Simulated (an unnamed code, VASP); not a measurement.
One calculation of CsZn4Mo, two programs

File INCAR:

```
SYSTEM = CsZn4Mo
  ALGO = Fast
  EDIFF = 1E-6
  EDIFFG = -0.04
  ENCUT = 600
  GGA = PE
  IBRION = 2
  ISIF = 3
  ISMEAR = 0
  LASPH = .TRUE.
  LCHARG = .FALSE.
  LREAL = .FALSE.
  LWAVE = .FALSE.
  NELM = 60
  NSW = 90
  PREC = Accurate
  SIGMA = 0.1
```

The input KPOINTS:

```
k-points
0
G
  6 6 2
  0 0 0
```

File POSCAR:

```
CsZn4Mo
1.0
    4.4588273200      0.0000000000      0.0000000000
   -2.2294136600      3.8614577300      0.0000000000
    0.0000000000      0.0000000000      7.9391594100
Cs Zn Mo
1 4 1
Direct
    0.3333333300      0.6666666700      0.5000000000
    0.3333333300      0.6666666700      0.1351072500
    0.3333333300      0.6666666700      0.8648927500
    0.0000000000      0.0000000000      0.7606892600
    0.0000000000      0.0000000000      0.2393107400
    0.0000000000      0.0000000000      0.5000000000
```

Input for the unnamed code:

```yaml
crystal:
  lattice:
    - [4.45882732, 0.0, 0.0]
    - [-2.22941366, 3.86145773, 0.0]
    - [0.0, 0.0, 7.93915941]
  atoms:
    - { symbol: Cs, position: [0.33333333, 0.66666667, 0.5] }
    - { symbol: Zn, position: [0.33333333, 0.66666667, 0.13510725] }
    - { symbol: Zn, position: [0.33333333, 0.66666667, 0.86489275] }
    - { symbol: Zn, position: [0.0, 0.0, 0.76068926] }
    - { symbol: Zn, position: [0.0, 0.0, 0.23931074] }
    - { symbol: Mo, position: [0.0, 0.0, 0.5] }
basis:
  ecutwfc: 420
kpoints:
  mp_grid: { grid: [6, 6, 2] }
hamiltonian:
  xc: pbe
scf:
  occupations: { method: gaussian, width: 0.1 }
  lower_state_search: "off"
output:
  forces: true
  stress: true
  eigenvalues: true
relax:
  adjacent_minimum: "off"
  f_tol: 0.04
  max_steps: 70
  cell: { stress_tol: 0.4 }
```

Alike in both runs: task relaxation of cell and atoms; functional PBE; k mesh 6 × 6 × 2; occupations gaussian, width 0.1 eV; no spin polarisation.

```csv
,VASP,unnamed code
version,VASP 6.6.1,unnamed code
potentials or method,"VASP PAW PBE potentials, release 64 (Cs_sv, Zn, Mo_sv), cutoff 600 eV","scalar-relativistic, plane waves, PAW"
valence electrons in the cell,71,71
```

```csv
,VASP,unnamed code,unnamed code less VASP
"gap on the k mesh at the Fermi level, each at its own relaxed structure (eV)",none,none,-
relaxed volume (Å³/atom),27.34,26.78,-0.561
relaxed cell length with the largest relative difference (Å),4.683,4.625,-0.0587
```

A gap of «none» marks a metal or a gap that the smearing closes.

The k mesh is coarse, so the values compare programs but aren't converged. Neither program's run includes spin-orbit coupling. Noted on VASP's run: the volume moved by over 15 %.

Time and hardware:

|  | unnamed code | VASP |
| --- | --- | --- |
| wall time | 123 s | not given |
| run on | 1 thread | 1 core |
| processor | Arm Neoverse N1 | AMD EPYC 9R45 (Zen 5) |
| launch command | `dft run input.yaml --threads 1 --pin off --max-ram 2560MiB --backend cpu --events-out ev --progress --plain --runs-dir out` | `mpirun -np 1 vasp_std > vasp.out` |

Each time is that of a single run on a host shared with other jobs, which can slow it. The unnamed code's time covers its whole relaxation, of 6 steps. The unnamed code was a development build. These times show the scale of the cost.
